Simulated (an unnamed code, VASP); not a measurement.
## One calculation of InSe2, two programs

The input INCAR:

```
SYSTEM = InSe2
ALGO     = Normal         ! electronic algorithm
EDIFF    = 1E-6           ! SCF threshold, eV
ENCUT    = 520            ! plane-wave cutoff, eV
GGA      = PS             ! functional
ISIF     = 2              ! what is computed and relaxed
ISMEAR   = 0              ! smearing method
LASPH    = .TRUE.         ! aspherical terms in the spheres
LCHARG   = .FALSE.        ! write CHGCAR
LREAL    = .FALSE.        ! projectors in reciprocal space
LWAVE    = .FALSE.        ! write WAVECAR
NBANDS   = 34             ! bands
NELM     = 100            ! most SCF steps
PREC     = Accurate       ! precision mode
SIGMA    = 0.15           ! smearing width, eV
```

KPOINTS

```
k-points
0
G
  12 12 6
  0 0 0
```

The input POSCAR:

```
InSe2
1.0
    3.8327851473      0.0000000000      0.0000000000
    0.0000000000      3.8327851473      0.0000000000
    0.0000000000      0.0000000000      9.3405131992
In Se
2 4
Direct
   -0.0121917155      0.4878082845      0.7051148767
    0.4878082845     -0.0121917155      0.2948851233
   -0.0099474996      0.4900525004      0.3669879178
    0.4900525004     -0.0099474996      0.6330120822
    0.0276733532      0.0276733532      0.0000000000
    0.5276733532      0.5276733532      0.0000000000
```

Input for the unnamed code:

```yaml
crystal:
  lattice:
    - [3.8327851473, 0.0, 0.0]
    - [0.0, 3.8327851473, 0.0]
    - [0.0, 0.0, 9.3405131992]
  atoms:
    - { symbol: In, position: [-0.0121917155, 0.4878082845, 0.7051148767] }
    - { symbol: In, position: [0.4878082845, -0.0121917155, 0.2948851233] }
    - { symbol: Se, position: [-0.0099474996, 0.4900525004, 0.3669879178] }
    - { symbol: Se, position: [0.4900525004, -0.0099474996, 0.6330120822] }
    - { symbol: Se, position: [0.0276733532, 0.0276733532, 0.0] }
    - { symbol: Se, position: [0.5276733532, 0.5276733532, 0.0] }
basis:
  ecutwfc: 420
kpoints:
  mp_grid: { grid: [12, 12, 6] }
hamiltonian:
  xc: pbesol
scf:
  occupations: { method: gaussian, width: 0.15 }
output:
  forces: true
  stress: true
  eigenvalues: true
```

Change from the starting cell: mode 1 (-27.7 1/cm) frozen in, largest displacement +0.150 Å.

Alike in both runs: task single point; functional PBEsol; k mesh 12 × 12 × 6; occupations gaussian, width 0.15 eV; no spin polarisation.

|  | VASP | unnamed code |
| --- | --- | --- |
| version | VASP 6.6.1 | unnamed code |
| potentials or method | VASP PAW PBE potentials, release 64 (In_d, Se), cutoff 520 eV | scalar-relativistic, plane waves, PAW |
| valence electrons in the cell | 50 | 90 |

|  | VASP | unnamed code | unnamed code less VASP |
| --- | --- | --- | --- |
| gap on the k mesh at the Fermi level (eV) | none | none | - |
| pressure (GPa) | 0.0 | -0.1 | -0.08 |
| traceless stress, the component that is largest in VASP (GPa) | 0.17 | 0.22 | +0.048 |
| rms of the force components (eV/Å) | 0.015 | 0.015 | +0.0006 |

VASP's potentials were made for PBE, not for PBEsol. Atom by atom the forces differ by 0.001 eV/Å (rms over components). A gap of «none» marks a metal or a gap that the smearing closes. The functional is the same, so the differences come from potentials, cutoffs and numerics. VASP's potentials hold 50 valence electrons a cell and the unnamed code's 90, so a difference there can come from the potentials and not from the codes.

How long it took:

- unnamed code: 33 s of wall time on 2 threads of an Intel Xeon 6975P-C (Granite Rapids), started by `dft run input.yaml --threads 2 --pin off --max-ram 5120MiB --backend cpu --events-out ev --progress --plain --runs-dir out`.

Each time is that of a single run on a host shared with other jobs, which can slow it. A time includes anything else that the run computed. The unnamed code was a development build.
